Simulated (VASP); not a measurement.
# NaCl: single point with LDA

Crystal: NaCl.

```
Na Cl
1.0
     0.00000    2.93590    2.93590
     2.93590    0.00000    2.93590
     2.93590    2.93590    0.00000
Na Cl
1 1
Direct
  0.00000 0.00000 0.00000
  0.50000 0.50000 0.50000
```

This cell differs from its parent crystal: strained.

* Program: VASP 6.6.1
* Task: single point
* Functional: LDA
* Potentials or basis: VASP PAW LDA potentials, release 64 (Na_pv, Cl)
* Cutoff: 500 eV
* k mesh: 8 × 8 × 8
* Occupations: gaussian, width 0.02 eV
* Spin: no spin polarisation

```json
{
 "Pressure": "-4.2 GPa",
 "Band gap on the k mesh": "4.29 eV"
}
```

Levels at points of the mesh, in eV from the valence-band top:
```tsv
k point	band 3	band 4	band 5	band 6	band 7	band 8	band 9	band 10	band 11	band 12
(0.00, 0.00, 0.00)	-21.02	-12.34	0.00	0.00	0.00	4.29	10.70	10.70	10.70	12.78
(0.50, 0.00, 0.00)	-21.02	-12.09	-1.68	-0.21	-0.21	6.67	9.34	10.36	10.36	13.78
(0.50, 0.50, 0.00)	-21.03	-12.05	-1.44	-0.51	-0.51	6.82	7.80	10.12	13.30	13.30
```

It took 20 s on 1 thread of Intel(R) Xeon(R) Platinum 8375C CPU @ 2.90GHz (Ice Lake) (shared host), peak memory 0.14 GiB.

Caveat: the cell differs from its parent crystal (strained); the cell stands under tension. A k mesh can miss the band edges.
